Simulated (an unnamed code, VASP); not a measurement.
## Two plane-wave programs on TaSi2

INCAR

```
  ALGO = Normal
  EDIFF = 1E-6
  ENCUT = 520
  GGA = PS
  ISIF = 2
  ISMEAR = 0
  LASPH = T
  LCHARG = F
  LREAL = F
  LWAVE = F
  NBANDS = 38
  NELM = 80
  PREC = Accurate
  SIGMA = 0.15
```

File KPOINTS:

```
k-points
0
Gamma
  12 12 6
```

File POSCAR:

```
TaSi2
1.0
    4.6181605319      0.0000000000      0.0000000000
   -2.3090802659      3.9994443394      0.0000000000
    0.0000000000      0.0000000000      6.3594587496
Ta Si
3 6
Direct
    0.5000000000      0.0000000000      0.0000000000
    0.5000000000      0.5000000000      0.6666666667
    0.0000000000      0.5000000000      0.3333333333
    0.1592827538      0.3185655077      0.0000000000
    0.8407172462      0.1592827538      0.6666666667
    0.6814344923      0.8407172462      0.3333333333
    0.8407172462      0.6814344923      0.0000000000
    0.1592827538      0.8407172462      0.6666666667
    0.3185655077      0.1592827538      0.3333333333
```

Input for the unnamed code:

```yaml
crystal:
  lattice:
    - [4.6181605319, 0.0, 0.0]
    - [-2.3090802659, 3.9994443394, 0.0]
    - [0.0, 0.0, 6.3594587496]
  atoms:
    - { symbol: Ta, position: [0.5, 0.0, 0.0] }
    - { symbol: Ta, position: [0.5, 0.5, 0.6666666667] }
    - { symbol: Ta, position: [0.0, 0.5, 0.3333333333] }
    - { symbol: Si, position: [0.1592827538, 0.3185655077, 0.0] }
    - { symbol: Si, position: [0.8407172462, 0.1592827538, 0.6666666667] }
    - { symbol: Si, position: [0.6814344923, 0.8407172462, 0.3333333333] }
    - { symbol: Si, position: [0.8407172462, 0.6814344923, 0.0] }
    - { symbol: Si, position: [0.1592827538, 0.8407172462, 0.6666666667] }
    - { symbol: Si, position: [0.3185655077, 0.1592827538, 0.3333333333] }
basis:
  ecutwfc: 420
kpoints:
  mp_grid: { grid: [12, 12, 6] }
hamiltonian:
  xc: pbesol
scf:
  occupations: { method: gaussian, width: 0.15 }
output:
  forces: true
  stress: true
  eigenvalues: true
```

Change from the starting cell: strain -0.030 along x and y, -0.030 along z, atoms carried along.

Alike in both runs: task single point; functional PBEsol; k mesh 12 × 12 × 6; occupations gaussian, width 0.15 eV; no spin polarisation.

```csv
,VASP,unnamed code
version,VASP 6.6.1,unnamed code
potentials or method,"VASP PAW PBE potentials, release 64 (Ta_pv, Si)","scalar-relativistic, plane waves, PAW"
plane-wave cutoff (eV),520,420
valence electrons in the cell,57,63
```

```csv
,VASP,unnamed code,unnamed code less VASP
gap on the k mesh at the Fermi level (eV),none,none,-
pressure (GPa),22.5,21.9,-0.53
"traceless stress, the component that is largest in VASP (GPa)",2.77,2.69,-0.076
rms of the force components (eV/Å),0.004,0.006,+0.0019
```

VASP's potentials were made for PBE, not for PBEsol. Atom by atom the forces differ by 0.002 eV/Å (rms over components). A gap of «none» marks a metal or a gap that the smearing closes. With one functional, cell and mesh, what is left measures potentials, basis and numerics. VASP's potentials hold 57 valence electrons a cell and the unnamed code's 63, so a difference there can come from the potentials and not from the codes.

Spin-orbit coupling is off throughout.

Time and hardware:

|  | unnamed code | VASP |
| --- | --- | --- |
| wall time | 17 s | not given |
| run on | 2 threads | 1 core |
| processor | Arm Neoverse V2 | Intel Xeon 8259CL |
| launch command | `dft run input.yaml --threads 2 --pin off --max-ram 5120MiB --backend cpu --events-out ev --progress --plain --runs-dir out` | `mpirun -np 1 vasp_std > vasp.out` |

Each time is that of a single run on a shared host, so it is rough. A run may also have computed things that aren't shown. The unnamed code was a development build.
